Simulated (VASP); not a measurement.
# SiO2 (P4_2/mnm) in VASP: further runs

Aim: see how the results for SiO2 move with the level of theory and the settings. Levels: LDA, PBEsol, r2SCAN. Tasks: electric field gradients.

Everything below comes from runs of VASP 6.6.1. Logs are shortened: lines on timing, memory, paths and dates and some standing lists are left out, and cuts for length are marked.

## 1. The cell of the first run

It takes space group P4_2/mnm (No. 136, tetragonal). Conventional cell: a = 4.167 Å, b = 4.167 Å, c = 2.664 Å, α = 90.00°, β = 90.00°, γ = 90.00°. Within 2.3 Å of Si (site symmetry mmm) lie 6 O at 1.76 to 1.80 Å. Within 2.3 Å of O (site symmetry m2m) lie 3 Si at 1.76 to 1.80 Å and 1 O at 2.30 Å.

## 2. Electric field gradients, LDA

Contents of INCAR:

```
SYSTEM = SiO2
PREC = Accurate ; ENCUT = 520
EDIFF = 1E-8 ; ISMEAR = -1
SIGMA = 0.02 ; LREAL = .False.
LASPH = .True. ; NELM = 120
ALGO = Normal ; ISIF = 2
LWAVE = .False. ; LCHARG = .False.
GGA = CA ; LEFG = .True.
NBANDS = 25 ; GGA_COMPAT = .False.
```

Contents of KPOINTS:

```
Automatic mesh
0
Gamma
  7 7 11
  0 0 0
```

Contents of POSCAR:

```
SiO2
1.0
    4.1667000000      0.0000000000      0.0000000000
    0.0000000000      4.1667000000      0.0000000000
    0.0000000000      0.0000000000      2.6645000000
Si O
2 4
Direct
    0.0000000000      0.0000000000      0.0000000000
    0.5000000000      0.5000000000      0.5000000000
    0.3052552527      0.3052552527      0.0000000000
    0.1947447473      0.8052552527      0.5000000000
    0.6947447473      0.6947447473      0.0000000000
    0.8052552527      0.1947447473      0.5000000000
```

Potentials or basis: VASP PAW LDA potentials, release 64 (Si, O).

Run with:

```console
$ cat potpaw_LDA.64/Si/POTCAR potpaw_LDA.64/O/POTCAR > POTCAR
$ mpirun -np 1 vasp_std > vasp.out
```

OUTCAR:

```text
SYSTEM = SiO2
   PREC = Accurate
   ENCUT = 520
   EDIFF = 1E-8
   ISMEAR = -1
   LREAL = .False.
   LASPH = .True.
   NELM = 120
   ISIF = 2
   GGA = CA

 ion  position               nearest neighbor table
   1  0.000  0.000  0.000-   4 1.76   6 1.76   4 1.76   6 1.76   5 1.80   3 1.80
   2  0.500  0.500  0.500-   3 1.76   5 1.76   3 1.76   5 1.76   4 1.80   6 1.80
   3  0.305  0.305  0.000-   2 1.76   2 1.76   1 1.80
   4  0.195  0.805  0.500-   1 1.76   1 1.76   2 1.80
   5  0.695  0.695  0.000-   2 1.76   2 1.76   1 1.80
   6  0.805  0.195  0.500-   1 1.76   1 1.76   2 1.80

  LATTYP: Found a simple tetragonal cell.
 ALAT       =     4.1667000000
 C/A-ratio  =     0.6394748842

  Lattice vectors:

 A1 = (   4.1667000000,   0.0000000000,   0.0000000000)
 A2 = (   0.0000000000,   4.1667000000,   0.0000000000)
 A3 = (   0.0000000000,   0.0000000000,   2.6645000000)

Analysis of symmetry for initial positions (statically):
=====================================================================
 Subroutine PRICEL returns:
 Original cell was already a primitive cell.

 Routine SETGRP: Setting up the symmetry group for a
 simple tetragonal supercell.

 Subroutine GETGRP returns: Found 16 space group operations
 (whereof  8 operations were pure point group operations)
 out of a pool of 16 trial point group operations.

The static configuration has the point symmetry D_2h.
 The point group associated with its full space group is D_4h.

Analysis of symmetry for dynamics (positions and initial velocities):
=====================================================================
 Subroutine PRICEL returns:
 Original cell was already a primitive cell.

 Routine SETGRP: Setting up the symmetry group for a
 simple tetragonal supercell.

 Subroutine GETGRP returns: Found 16 space group operations
 (whereof  8 operations were pure point group operations)
 out of a pool of 16 trial point group operations.

The dynamic configuration has the point symmetry D_2h.
 The point group associated with its full space group is D_4h.

 Subroutine INISYM returns: Found 16 space group operations
 (whereof  8 operations are pure point group operations),
 and found     1 'primitive' translations

----------------------------------------------------------------------------------------

                                     Primitive cell

  volume of cell :      46.2594

  direct lattice vectors                    reciprocal lattice vectors
     4.166700000  0.000000000  0.000000000     0.239998080  0.000000000  0.000000000
     0.000000000  4.166700000  0.000000000     0.000000000  0.239998080  0.000000000
     0.000000000  0.000000000  2.664500000     0.000000000  0.000000000  0.375304935

  length of vectors
     4.166700000  4.166700000  2.664500000     0.239998080  0.239998080  0.375304935

  position of ions in fractional coordinates (direct lattice)
     0.000000000  0.000000000  0.000000000
     0.500000000  0.500000000  0.500000000
     0.305255253  0.305255253  0.000000000
     0.194744747  0.805255253  0.500000000
     0.694744747  0.694744747  0.000000000
     0.805255253  0.194744747  0.500000000

  ion indices of the primitive-cell ions
   primitive index   ion index
                 1           1
                 2           2
                 3           3
                 4           4
                 5           5
                 6           6

----------------------------------------------------------------------------------------

 KPOINTS: Automatic mesh

Automatic generation of k-mesh.
 Grid dimensions read from file:
 generate k-points for:    7    7   11

 Generating k-lattice:

[... 54 lines left out ...]
   ICHARG =      2    charge: 1-file 2-atom 10-const
   ISPIN  =      1    spin polarized calculation?
   LNONCOLLINEAR =      F non collinear calculations
   LSORBIT =      F    spin-orbit coupling
   LASPH  =      T    aspherical Exc in radial PAW
   ENCUT  =  520.0 eV  38.22 Ry    6.18 a.u.   7.75  7.75  4.95*2*pi/ulx,y,z
   NELM   =    120;   NELMIN=  2; NELMDL= -5     # of ELM steps
   EDIFF  = 0.1E-07   stopping-criterion for ELM
   LREAL  =      F    real-space projection
   EDIFFG = 0.1E-06   stopping-criterion for IOM
   NSW    =      0    number of steps for IOM
   IBRION =     -1    ionic relax: 0-MD 1-quasi-New 2-CG
   NFREE  =      0    steps in history (QN), initial steepest desc. (CG)
   ISIF   =      2    stress and relaxation
   ISYM   =      2    0-nonsym 1-usesym 2-fastsym
   POTIM  = 0.5000    time-step for ionic-motion
   TEBEG  =    0.0;   TEEND  =   0.0 temperature during run
   PSTRESS=    0.0 pullay stress
   NELECT =      32.0000    total number of electrons
   NUPDOWN=      -1.0000    fix difference up-down
   EMIN   =  10.00;   EMAX   =-10.00  energy-range for DOS
   EFERMI =   0.00;   METHOD = LEGACY
   ISMEAR =    -1;   SIGMA  =   0.02  broadening in eV -4-tet -1-fermi 0-gaus
   EFERMI_NEDOS =   21; number of points for ismear=-14 and -15
   IALGO  =     38    algorithm
   IMIX   =      4    mixing-type and parameters
     AMIX     =   0.40;   BMIX     =  1.00
     AMIX_MAG =   1.60;   BMIX_MAG =  1.00
  volume/ion in A,a.u.               =       7.71        52.03
  Fermi-wavevector in a.u.,A,eV,Ry     =   1.447854  2.736047 28.521636  2.096281
  Thomas-Fermi vector in A             =   2.565761
   LORBIT       =      0    0 simple, 1 ext, 2 COOP (PROOUT), +10 PAW based schemes
   GGA     = CA    functional components
   LHFCALC =     F    Hartree Fock is set to
   AEXX    =    0.0000 exact exchange contribution
   IVDW    =     0    specifies the selected vdW correction
   LEPSILON=     F    determine dielectric tensor
   LRPA    =     F    only Hartree local field effects (RPA)
 non-spin polarized calculation
  energy-cutoff  :      520.00
  volume of cell :       46.26
 maximum number of plane-waves:      1266
 NGX is ok and might be reduce to    32

 number of electron      31.9999970 magnetization

 Free energy of the ion-electron system (eV)
  ---------------------------------------------------
  ext. energy  EPLUGINS =         0.00000000
  ---------------------------------------------------
  free energy    TOTEN  =       -51.96956383 eV

  energy without entropy =      -51.96956383  energy(sigma->0) =      -51.96956383

 E-fermi :   8.6582     XC(G=0): -12.7683

 val. band max:        8.2041538755   @ k =   0.0000   0.0000   0.0000
 cond. band min:      13.8909785185   @ k =   0.0000   0.0000   0.0000
 fundamental gap:      5.6868246430
 Fermi energy:         8.6582276619

 k-point     1 :       0.0000    0.0000    0.0000
  band No.  band energies     occupation
      1     -14.2862      2.00000
      2     -10.5126      2.00000
      3     -10.5126      2.00000
      4     -10.2304      2.00000
      5      -2.8072      2.00000
      6       1.6256      2.00000
[... 661 lines left out ...]
     24      20.6406      0.00000
     25      22.1967      0.00000

 [... further k-points ...]

------------------------ aborting loop because EDIFF is reached ----------------------------------------

  FORCE on cell =-STRESS in cart. coord.  units (eV):
  Direction    XX          YY          ZZ          XY          YZ          ZX
  --------------------------------------------------------------------------------------
  -------------------------------------------------------------------------------------
  Total       -0.5099851     -0.5099851     -0.0796896      0.0000000      0.0000000      0.0000000
  in kB      -17.6631393    -17.6631393     -2.7600199      0.0000000      0.0000000      0.0000000
  external PRESSURE =     -12.6954329 kB  Pullay stress =       0.0000000 kB

 VOLUME and BASIS-vectors are now :
 -----------------------------------------------------------------------------
  energy-cutoff  :      520.00
  volume of cell :       46.26
      direct lattice vectors                 reciprocal lattice vectors
     4.166700000  0.000000000  0.000000000     0.239998080  0.000000000  0.000000000
     0.000000000  4.166700000  0.000000000     0.000000000  0.239998080  0.000000000
     0.000000000  0.000000000  2.664500000     0.000000000  0.000000000  0.375304935

 POSITION                                       TOTAL-FORCE (eV/Angst)
 -----------------------------------------------------------------------------------
      0.00000      0.00000      0.00000        -0.000000      0.000000      0.000000
      2.08335      2.08335      1.33225        -0.000000      0.000000      0.000000
      1.27191      1.27191      0.00000         0.056612      0.056612      0.000000
      0.81144      3.35526      1.33225        -0.056612      0.056612      0.000000
      2.89479      2.89479      0.00000        -0.056612     -0.056612      0.000000
      3.35526      0.81144      1.33225         0.056612     -0.056612      0.000000
 -----------------------------------------------------------------------------------
    total drift:                                0.000000      0.000000     -0.000000

  FREE ENERGIE OF THE ION-ELECTRON SYSTEM (eV)
  ---------------------------------------------------
  free  energy   TOTEN  =       -51.9695638331 eV

  energy  without entropy=      -51.9695638331  energy(sigma->0) =      -51.96956383

 Electric field gradients (V/A^2)
---------------------------------------------------------------------
 ion       V_xx      V_yy      V_zz      V_xy      V_xz      V_yz
---------------------------------------------------------------------
   1       7.882     7.882   -15.763    10.233     0.000    -0.000
   2       7.882     7.882   -15.763   -10.233     0.000     0.000
   3     -22.793   -22.793    45.585    84.301    -0.000     0.000
   4     -22.793   -22.793    45.585   -84.301     0.000    -0.000
   5     -22.793   -22.793    45.585    84.301    -0.000    -0.000
   6     -22.793   -22.793    45.585   -84.301    -0.000    -0.000
---------------------------------------------------------------------

 Electric field gradients after diagonalization (V/A^2)
 (convention: |V_zz| > |V_xx| > |V_yy|)
----------------------------------------------------------------------
 ion       V_xx      V_yy      V_zz     asymmetry (V_yy - V_xx)/ V_zz
----------------------------------------------------------------------
   1     -15.763    -2.351    18.114       0.740
   2     -15.763    -2.351    18.114       0.740
   3      61.509    45.585  -107.094       0.149
   4      61.509    45.585  -107.094       0.149
   5      61.509    45.585  -107.094       0.149
   6      61.509    45.585  -107.094       0.149
----------------------------------------------------------------------

           NMR quadrupolar parameters

 Cq : quadrupolar parameter    Cq=e*Q*V_zz/h
 eta: asymmetry parameters     (V_yy - V_xx)/ V_zz
 Q  : nuclear electric quadrupole moment in mb (millibarn)
----------------------------------------------------------------------
 ion       Cq(MHz)       eta       Q (mb)
----------------------------------------------------------------------
   1       0.044       0.740       1.000
   2       0.044       0.740       1.000
   3      -0.259       0.149       1.000
   4      -0.259       0.149       1.000
   5      -0.259       0.149       1.000
   6      -0.259       0.149       1.000
----------------------------------------------------------------------
```

Wall time 81 s (1 thread of Intel Xeon 8481C, shared host); peak memory 0.16 GiB.

Results:

```yaml
Free_energy: -51.9696 eV
Pressure: -1.3 GPa
Largest_force: 0.080 eV/Å
Band_gap_on_the_k_mesh: 5.69 eV
Largest_electric_field_gradient_by_atom: Si +18.1; O -107.1 V/Å²
```

Forces in eV/Å, atoms in the order of the input:
```
Si   0.000  0.000  0.000
Si   0.000  0.000  0.000
O    0.057  0.057  0.000
O   -0.057  0.057  0.000
O   -0.057 -0.057  0.000
O    0.057 -0.057  0.000
```

Stress tensor (GPa, compression positive):
```
-1.77  0.00  0.00
 0.00 -1.77  0.00
 0.00  0.00 -0.28
```

Levels at points of the mesh, in eV from the valence-band top:
| k point | band 14 | band 15 | band 16 | band 17 | band 18 | band 19 |
| --- | --- | --- | --- | --- | --- | --- |
| (0.00, 0.00, 0.00) | -0.91 | -0.91 | 0.00 | 5.69 | 6.44 | 8.32 |

Electric field gradients, principal values (V/Å²):
| atom | least | middle | greatest (by size) |
| --- | --- | --- | --- |
| 1 Si | -2.351 | -15.763 | 18.114 |
| 2 Si | -2.351 | -15.763 | 18.114 |
| 3 O | 45.585 | 61.509 | -107.094 |
| 4 O | 45.585 | 61.509 | -107.094 |
| 5 O | 45.585 | 61.509 | -107.094 |
| 6 O | 45.585 | 61.509 | -107.094 |

Caveat: without QUAD_EFG the Cq values of the log hold for a quadrupole moment of 1 mb, not for the nuclei. A k mesh can miss the band edges.

## 3. Electric field gradients, PBEsol

Contents of INCAR:

```
PREC = Accurate
ENCUT = 520
EDIFF = 1E-8
ISMEAR = -1
SIGMA = 0.02
LREAL = False
LASPH = True
NELM = 120
ALGO = Normal
ISIF = 2
LWAVE = False
LCHARG = False
GGA = PS
LEFG = True
NBANDS = 25
GGA_COMPAT = False
```

Contents of KPOINTS:

```
Automatic mesh
0
Gamma
  7 7 11
```

POSCAR is that of step 2.

Potentials or basis: VASP PAW PBE potentials, release 64 (Si, O).

Run with:

```console
$ cat potpaw_PBE.64/Si/POTCAR potpaw_PBE.64/O/POTCAR > POTCAR
$ mpirun -np 1 vasp_std > vasp.out
```

OUTCAR:

```text
PREC = Accurate
   ENCUT = 520
   EDIFF = 1E-8
   ISMEAR = -1
   LREAL = False
   LASPH = True
   NELM = 120
   ISIF = 2
   GGA = PS

 ion  position               nearest neighbor table
   1  0.000  0.000  0.000-   4 1.76   6 1.76   4 1.76   6 1.76   5 1.80   3 1.80
   2  0.500  0.500  0.500-   3 1.76   5 1.76   3 1.76   5 1.76   4 1.80   6 1.80
   3  0.305  0.305  0.000-   2 1.76   2 1.76   1 1.80
   4  0.195  0.805  0.500-   1 1.76   1 1.76   2 1.80
   5  0.695  0.695  0.000-   2 1.76   2 1.76   1 1.80
   6  0.805  0.195  0.500-   1 1.76   1 1.76   2 1.80

  LATTYP: Found a simple tetragonal cell.
 ALAT       =     4.1667000000
 C/A-ratio  =     0.6394748842

  Lattice vectors:

 A1 = (   4.1667000000,   0.0000000000,   0.0000000000)
 A2 = (   0.0000000000,   4.1667000000,   0.0000000000)
 A3 = (   0.0000000000,   0.0000000000,   2.6645000000)

Analysis of symmetry for initial positions (statically):
=====================================================================
 Subroutine PRICEL returns:
 Original cell was already a primitive cell.

 Routine SETGRP: Setting up the symmetry group for a
 simple tetragonal supercell.

[... 885 lines left out ...]
    total drift:                                0.000000      0.000000     -0.000000

  FREE ENERGIE OF THE ION-ELECTRON SYSTEM (eV)
  ---------------------------------------------------
  free  energy   TOTEN  =       -48.9654458245 eV

  energy  without entropy=      -48.9654458245  energy(sigma->0) =      -48.96544582

 Electric field gradients (V/A^2)
---------------------------------------------------------------------
 ion       V_xx      V_yy      V_zz      V_xy      V_xz      V_yz
---------------------------------------------------------------------
   1       7.783     7.783   -15.565    10.019     0.000    -0.000
   2       7.783     7.783   -15.565   -10.019     0.000     0.000
   3     -22.652   -22.652    45.305    84.599     0.000     0.000
   4     -22.652   -22.652    45.305   -84.599     0.000    -0.000
   5     -22.652   -22.652    45.305    84.599    -0.000    -0.000
   6     -22.652   -22.652    45.305   -84.599    -0.000    -0.000
---------------------------------------------------------------------

 Electric field gradients after diagonalization (V/A^2)
 (convention: |V_zz| > |V_xx| > |V_yy|)
----------------------------------------------------------------------
 ion       V_xx      V_yy      V_zz     asymmetry (V_yy - V_xx)/ V_zz
----------------------------------------------------------------------
   1     -15.565    -2.236    17.801       0.749
   2     -15.565    -2.236    17.801       0.749
   3      61.947    45.305  -107.252       0.155
   4      61.947    45.305  -107.252       0.155
   5      61.947    45.305  -107.252       0.155
   6      61.947    45.305  -107.252       0.155
----------------------------------------------------------------------

           NMR quadrupolar parameters

 Cq : quadrupolar parameter    Cq=e*Q*V_zz/h
 eta: asymmetry parameters     (V_yy - V_xx)/ V_zz
 Q  : nuclear electric quadrupole moment in mb (millibarn)
----------------------------------------------------------------------
 ion       Cq(MHz)       eta       Q (mb)
----------------------------------------------------------------------
   1       0.043       0.749       1.000
   2       0.043       0.749       1.000
   3      -0.259       0.155       1.000
   4      -0.259       0.155       1.000
   5      -0.259       0.155       1.000
   6      -0.259       0.155       1.000
----------------------------------------------------------------------
```

OSZICAR:

```text
N       E                     dE             d eps       ncg     rms          rms(c)
DAV:   1     0.130612246153E+03    0.13061E+03   -0.17725E+04  3032   0.124E+03
DAV:   2    -0.464987847879E+02   -0.17711E+03   -0.16966E+03  3806   0.278E+02
DAV:   3    -0.531571059329E+02   -0.66583E+01   -0.66299E+01  4029   0.514E+01
DAV:   4    -0.531982402914E+02   -0.41134E-01   -0.41123E-01  3490   0.469E+00
DAV:   5    -0.531985638404E+02   -0.32355E-03   -0.32349E-03  4043   0.394E-01    0.172E+01
DAV:   6    -0.489894258275E+02    0.42091E+01   -0.11558E+01  3812   0.227E+01    0.827E+00
DAV:   7    -0.489739602861E+02    0.15466E-01   -0.65894E-01  3775   0.471E+00    0.300E+00
DAV:   8    -0.489653390557E+02    0.86212E-02   -0.24417E-02  3735   0.134E+00    0.998E-01
DAV:   9    -0.489653641475E+02   -0.25092E-04   -0.54910E-03  3902   0.615E-01    0.252E-01
DAV:  10    -0.489654507502E+02   -0.86603E-04   -0.22902E-04  3725   0.112E-01    0.433E-02
DAV:  11    -0.489654457810E+02    0.49692E-05   -0.36656E-05  3910   0.433E-02    0.802E-03
DAV:  12    -0.489654457431E+02    0.37938E-07   -0.21739E-06  3677   0.111E-02    0.211E-03
DAV:  13    -0.489654458328E+02   -0.89704E-07   -0.20594E-07  3960   0.316E-03    0.269E-03
DAV:  14    -0.489654458182E+02    0.14604E-07   -0.37733E-09  2687   0.439E-04    0.529E-04
DAV:  15    -0.489654458245E+02   -0.63487E-08   -0.27674E-09  2431   0.413E-04
   1 F= -.48965446E+02 E0= -.48965446E+02  d E =-.521628E-13
```

Run time: 83 s. Hardware: 1 thread of Intel Xeon 8481C, shared host; peak memory 0.18 GiB.

What came out:

```
Free energy                             : -48.9654 eV
Pressure                                : 6.4 GPa
Largest force                           : 0.008 eV/Å
Band gap on the k mesh                  : 5.66 eV
Largest electric field gradient by atom : Si +17.8; O -107.3 V/Å²
```

Forces in eV/Å, atoms in the order of the input:
```
Si   0.000  0.000  0.000
Si   0.000  0.000  0.000
O   -0.006 -0.006  0.000
O    0.006 -0.006  0.000
O    0.006  0.006  0.000
O   -0.006  0.006  0.000
```

Electric field gradients, principal values (V/Å²):
```
atom   least   middle  greatest (by size)
1 Si  -2.236  -15.565              17.801
2 Si  -2.236  -15.565              17.801
 3 O  45.305   61.947            -107.252
 4 O  45.305   61.947            -107.252
 5 O  45.305   61.947            -107.252
 6 O  45.305   61.947            -107.252
```

Caveat: the cell stands under pressure; without QUAD_EFG the Cq values of the log hold for a quadrupole moment of 1 mb, not for the nuclei; the PAW data sets were made with another functional, which shifts forces and pressure a little. A k mesh can miss the band edges.

(Continued in part 2 of 2.)
